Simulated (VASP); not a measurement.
# Nb in VASP: notebook

The runs below take Nb through single point, with PBE.

Everything below comes from runs of VASP 6.6.1. Logs are shortened: lines on timing, memory, paths and dates and some standing lists are left out, and cuts for length are marked.

### 1 The cell of the first run

The cell holds a slab with vacuum, 3 atoms: a = 4.683 Å, b = 4.683 Å, c = 12.009 Å, α = 90.00°, β = 90.00°, γ = 120.00°.

### 2 Single point, PBE

The input, INCAR:

```
PREC     = Accurate       # precision mode
ENCUT    = 520            # plane-wave cutoff, eV
EDIFF    = 1E-7           # SCF threshold, eV
ISMEAR   = -1             # smearing method
SIGMA    = 0.08           # smearing width, eV
LREAL    = False          # projectors in reciprocal space
LASPH    = True           # aspherical terms in the spheres
NELM     = 80             # most SCF steps
ALGO     = Normal         # electronic algorithm
ISIF     = 2              # what is computed and relaxed
LWAVE    = False          # write WAVECAR
LCHARG   = True           # write CHGCAR
LDIPOL   = True         
IDIPOL   = 3            
DIPOL    = 0.5 0.5 0.500
GGA      = PE             # functional
LELF     = True           # ELF
LVHAR    = True         
LVACPOTAV= True         
NBANDS   = 26             # bands
```

The input, KPOINTS:

```
regular mesh
0
Gamma
  9 9 1
```

The input, POSCAR:

```
Nb
1.0
    4.6833292383      0.0000000000      0.0000000000
   -2.3416646191      4.0558820946      0.0000000000
    0.0000000000      0.0000000000     12.0092000000
Nb
3
Direct
    0.1666666667      0.3333333333      0.4579823208
    0.5000000000      1.0000000000      0.4999999971
    0.8333333333      0.6666666667      0.5420176792
```

Potentials or basis: VASP PAW PBE potentials, release 64 (Nb_sv).

On the command line:

```
> cat potpaw_PBE.64/Nb_sv/POTCAR > POTCAR
> mpirun -np 1 vasp_std > vasp.out
```

OUTCAR:

```text
PREC = Accurate
   ENCUT = 520
   EDIFF = 1E-7
   ISMEAR = -1
   LREAL = False
   LASPH = True
   NELM = 80
   ISIF = 2
   GGA = PE

 ion  position               nearest neighbor table
   1  0.167  0.333  0.458-   2 2.75   2 2.75   2 2.75   3 2.89   3 2.89   3 2.89
   2  0.500  0.000  0.500-   1 2.75   1 2.75   1 2.75   3 2.75   3 2.75   3 2.75
   3  0.833  0.667  0.542-   2 2.75   2 2.75   2 2.75   1 2.89   1 2.89   1 2.89

  LATTYP: Found a hexagonal cell.
 ALAT       =     4.6833292383
 C/A-ratio  =     2.5642442350

  Lattice vectors:

 A1 = (   4.6833292383,   0.0000000000,   0.0000000000)
 A2 = (  -2.3416646191,   4.0558820946,   0.0000000000)
 A3 = (   0.0000000000,   0.0000000000,  12.0092000000)

Analysis of symmetry for initial positions (statically):
=====================================================================
 Subroutine PRICEL returns:
 Original cell was already a primitive cell.

 Routine SETGRP: Setting up the symmetry group for a
 hexagonal supercell.

 Subroutine GETGRP returns: Found 12 space group operations
 (whereof  4 operations were pure point group operations)
 out of a pool of 24 trial point group operations.

The static configuration has the point symmetry C_2h.
 The point group associated with its full space group is D_3d.

Analysis of symmetry for dynamics (positions and initial velocities):
=====================================================================
 Subroutine PRICEL returns:
 Original cell was already a primitive cell.

 Routine SETGRP: Setting up the symmetry group for a
 hexagonal supercell.

 Subroutine GETGRP returns: Found 12 space group operations
 (whereof  4 operations were pure point group operations)
 out of a pool of 24 trial point group operations.

The dynamic configuration has the point symmetry C_2h.
 The point group associated with its full space group is D_3d.

 Subroutine INISYM returns: Found 12 space group operations
 (whereof  4 operations are pure point group operations),
 and found     1 'primitive' translations

----------------------------------------------------------------------------------------

                                     Primitive cell

  volume of cell :     228.1151

  direct lattice vectors                    reciprocal lattice vectors
     4.683329238  0.000000000  0.000000000     0.213523318  0.123277745  0.000000000
    -2.341664619  4.055882095  0.000000000     0.000000000  0.246555491  0.000000000
     0.000000000  0.000000000 12.009200000     0.000000000  0.000000000  0.083269493

  length of vectors
     4.683329238  4.683329238 12.009200000     0.246555491  0.246555491  0.083269493
[... 74 lines left out ...]
   IBRION =     -1    ionic relax: 0-MD 1-quasi-New 2-CG
   NFREE  =      0    steps in history (QN), initial steepest desc. (CG)
   ISIF   =      2    stress and relaxation
   ISYM   =      2    0-nonsym 1-usesym 2-fastsym
   POTIM  = 0.5000    time-step for ionic-motion
   TEBEG  =    0.0;   TEEND  =   0.0 temperature during run
   PSTRESS=    0.0 pullay stress
   NELECT =      39.0000    total number of electrons
   NUPDOWN=      -1.0000    fix difference up-down
   EMIN   =  10.00;   EMAX   =-10.00  energy-range for DOS
   EFERMI =   0.00;   METHOD = LEGACY
   ISMEAR =    -1;   SIGMA  =   0.08  broadening in eV -4-tet -1-fermi 0-gaus
   EFERMI_NEDOS =   21; number of points for ismear=-14 and -15
   IALGO  =     38    algorithm
   IMIX   =      4    mixing-type and parameters
     AMIX     =   0.40;   BMIX     =  1.00
     AMIX_MAG =   1.60;   BMIX_MAG =  1.00
  volume/ion in A,a.u.               =      76.04       513.13
  Fermi-wavevector in a.u.,A,eV,Ry     =   0.908612  1.717027 11.232633  0.825575
  Thomas-Fermi vector in A             =   2.032559
   LORBIT       =      0    0 simple, 1 ext, 2 COOP (PROOUT), +10 PAW based schemes
   GGA     = PE    functional components
   LHFCALC =     F    Hartree Fock is set to
   AEXX    =    0.0000 exact exchange contribution
   IVDW    =     0    specifies the selected vdW correction
   LEPSILON=     F    determine dielectric tensor
   LRPA    =     F    only Hartree local field effects (RPA)
 non-spin polarized calculation
  energy-cutoff  :      520.00
  volume of cell :      228.12
 maximum number of plane-waves:      6169
 NGX is ok and might be reduce to    36
   NGX = 17   NGY = 17   NGZ = 45

 number of electron      39.0000000 magnetization

 dipolmoment           0.000000      0.000000      0.000000 electrons x Angstroem

 Free energy of the ion-electron system (eV)
  ---------------------------------------------------
  ext. energy  EPLUGINS =         0.00000000
  ---------------------------------------------------
  free energy    TOTEN  =       -24.58632127 eV

  energy without entropy =      -24.50447819  energy(sigma->0) =      -24.54539973

 E-fermi :  -0.3179     XC(G=0):  -4.5902

 val. band max:       -0.3413142713   @ k =   0.2222   0.2222   0.0000
 cond. band min:      -0.2504190875   @ k =   0.2222   0.1111   0.0000
 fundamental gap:      0.0908951837
 Fermi energy:        -0.3178983595

 k-point     1 :       0.0000    0.0000    0.0000
  band No.  band energies     occupation
      1     -55.0942      2.00000
      2     -54.8603      2.00000
      3     -54.7005      2.00000
      4     -31.3791      2.00000
      5     -31.3791      2.00000
      6     -31.2049      2.00000
[... 337 lines left out ...]
     25       2.2802      0.00000
     26       2.3351      0.00000

------------------------ aborting loop because EDIFF is reached ----------------------------------------

  FORCE on cell =-STRESS in cart. coord.  units (eV):
  Direction    XX          YY          ZZ          XY          YZ          ZX
  --------------------------------------------------------------------------------------
  -------------------------------------------------------------------------------------
  Total       -5.3594524     -5.3594524     -0.0557108     -0.0000000     -0.0000000     -0.0000000
  in kB      -37.6423662    -37.6423662     -0.3912874     -0.0000000     -0.0000000     -0.0000000
  external PRESSURE =     -25.2253400 kB  Pullay stress =       0.0000000 kB

 VOLUME and BASIS-vectors are now :
 -----------------------------------------------------------------------------
  energy-cutoff  :      520.00
  volume of cell :      228.12
      direct lattice vectors                 reciprocal lattice vectors
     4.683329238  0.000000000  0.000000000     0.213523318  0.123277745  0.000000000
    -2.341664619  4.055882095  0.000000000     0.000000000  0.246555491  0.000000000
     0.000000000  0.000000000 12.009200000     0.000000000  0.000000000  0.083269493

 POSITION                                       TOTAL-FORCE (eV/Angst)
 -----------------------------------------------------------------------------------
      0.00000      1.35196      5.50000        -0.000000      0.000000      0.010215
      2.34166      0.00000      6.00460        -0.000000     -0.000000      0.000000
      2.34166      2.70392      6.50920         0.000000     -0.000000     -0.010215
 -----------------------------------------------------------------------------------
    total drift:                                0.000000      0.000000      0.000123

  FREE ENERGIE OF THE ION-ELECTRON SYSTEM (eV)
  ---------------------------------------------------
  free  energy   TOTEN  =       -24.5863212690 eV

  energy  without entropy=      -24.5044781905  energy(sigma->0) =      -24.54539973

 vacuum level on the upper side and lower side of the slab         3.836         3.836
```

OSZICAR:

```text
N       E                     dE             d eps       ncg     rms          rms(c)
DAV:   1     0.317408649782E+03    0.31741E+03   -0.21664E+04   880   0.127E+03
DAV:   2     0.126932363582E+02   -0.30472E+03   -0.29758E+03   852   0.451E+02
DAV:   3    -0.229193047496E+02   -0.35613E+02   -0.35093E+02  1104   0.929E+01
[... 11 lines left out ...]
DAV:  15    -0.245861055232E+02   -0.40002E-03   -0.92027E-05  1000   0.735E-02    0.918E-03
DAV:  16    -0.245863135954E+02   -0.20807E-03   -0.42049E-05   768   0.342E-02    0.743E-03
DAV:  17    -0.245863207230E+02   -0.71276E-05   -0.77626E-06   816   0.215E-02    0.165E-03
DAV:  18    -0.245863212111E+02   -0.48807E-06   -0.16793E-06   864   0.646E-03    0.134E-03
DAV:  19    -0.245863212690E+02   -0.57876E-07   -0.28861E-07   608   0.490E-03
   1 F= -.24586321E+02 E0= -.24545400E+02  d E =-.818431E-01
```

Run time: 48 s. Hardware: 1 thread of Intel Xeon 6975P-C (Granite Rapids), shared host; peak memory 0.33 GiB.

What came out:

* Free energy: -24.5863 eV
* Largest force: 0.010 eV/Å

Forces in eV/Å, atoms in the order of the input:
```
Nb   0.000  0.000  0.010
Nb   0.000  0.000  0.000
Nb   0.000  0.000 -0.010
```

### 3 Single point, PBE

This run uses another cell than the first one, of 113.41 Å³/atom, 1.492 times its volume.

The input, INCAR:

```
PREC = Accurate ; ENCUT = 520
EDIFF = 1E-7 ; ISMEAR = -1
SIGMA = 0.08 ; LREAL = False
LASPH = True ; NELM = 100
ALGO = Normal ; ISIF = 2
LWAVE = False ; LCHARG = True
LDIPOL = True ; IDIPOL = 3
DIPOL = 0.5 0.5 0.500 ; GGA = PE
LELF = True ; LVHAR = True
LVACPOTAV = True ; NBANDS = 26
```

The input, KPOINTS:

```
Automatic mesh
0
Gamma
  9 9 1
```

The input, POSCAR:

```
Nb
1.0
    4.6833292383      0.0000000000      0.0000000000
   -2.3416646191      4.0558820946      0.0000000000
    0.0000000000      0.0000000000     17.9120000000
Nb
3
Direct
    0.1666666665      0.3333333335      0.4466290433
    0.5000000005      0.9999999995      0.4999999998
    0.8333333335      0.6666666665      0.5533709567
```

Potentials or basis: VASP PAW PBE potentials, release 64 (Nb_sv).

On the command line:

```
> cat potpaw_PBE.64/Nb_sv/POTCAR > POTCAR
> mpirun -np 1 vasp_std > vasp.out
```

It took 1.8 min on 1 thread of Intel Xeon 6975P-C (Granite Rapids), shared host; peak memory 0.45 GiB.

It converged, with:

```
Free energy   : -23.5545 eV
Largest force : 2.171 eV/Å
```

Forces in eV/Å, atoms in the order of the input:
```
Nb   0.000  0.000  2.171
Nb   0.000  0.000  0.000
Nb   0.000  0.000 -2.171
```

Levels at points of the mesh, in eV from the Fermi level:
```tsv
k point	band 16	band 17	band 18	band 19	band 20	band 21	band 22	band 23
(0.00, 0.00, 0.00)	-1.30	-0.59	-0.59	-0.37	-0.37	0.17	0.24	0.85
```

(Continued in part 2 of 2.)
